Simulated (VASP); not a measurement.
The system is Ti3Si2.

```xyz
5
Lattice="4.3090 0.0000 0.0000 -2.1545 3.7317 0.0000 0.0000 0.0000 5.4359" Properties=species:S:1:pos:R:3 pbc="T T T"
Ti    0.0000    0.0000    4.1290
Ti    0.0000    0.0000    1.3069
Ti    2.1545    1.2439    0.0000
Si    2.1545    1.2439    2.7179
Si    0.0000    2.4878    0.0000
```

The cell was generated, and may not be a known phase.

```yaml
Program: VASP 6.6.1
Task: relaxation of cell and atoms
Functional: PBE
Potentials_or_basis: VASP PAW PBE potentials, release 64 (Ti_sv, Si)
Cutoff: 600 eV
k_mesh: 12 × 12 × 8
Occupations: gaussian, width 0.1 eV
Spin: no spin polarisation
```

At the start: pressure -0.4 GPa; volume 17.48 Å³/atom.

Problem. How do energy, volume and symmetry change on relaxing?

Solution. Over 9 steps the energy falls by 69.0 meV/atom and the volume is 17.50 Å³/atom (+0.1 %); space group P-6m2 (No. 187, to 0.1 Å) before and after.

The path:
```tsv
step	energy change (eV)	largest force (eV/Å)	pressure (GPa)	volume (Å³)
1	0.0000	0.0634	-0.45	87.41
2	-0.3183	0.0147	0.86	86.79
3	-0.3447	0.0444	0.27	87.16
4	-0.3447	0.0513	0.23	87.23
5	-0.3448	0.0603	0.10	87.32
6	-0.3451	0.0227	0.13	87.30
7	-0.3451	0.0188	0.19	87.29
8	-0.3451	0.0041	0.17	87.30
9	-0.3452	0.0018	-0.05	87.51
```

Final structure:
```xyz
5
Lattice="4.3137 0.0000 0.0000 -2.1568 3.7357 0.0000 0.0000 0.0000 5.4304" Properties=species:S:1:pos:R:3 pbc="T T T"
Ti    0.0000    0.0000    4.1307
Ti    2.1568    3.7357    1.2996
Ti    2.1568    1.2452    0.0000
Si    2.1568    1.2452    2.7152
Si    0.0000    2.4905    5.4304
```

Cost: the PBE cell relaxation behind this (5 atoms in its input) took 54 min on one MPI rank of Intel Xeon Platinum 8259CL (Skylake/Cascade Lake). Command: `mpirun -np 1 vasp_std > vasp.out`. The host was shared with other jobs, which can slow a run.
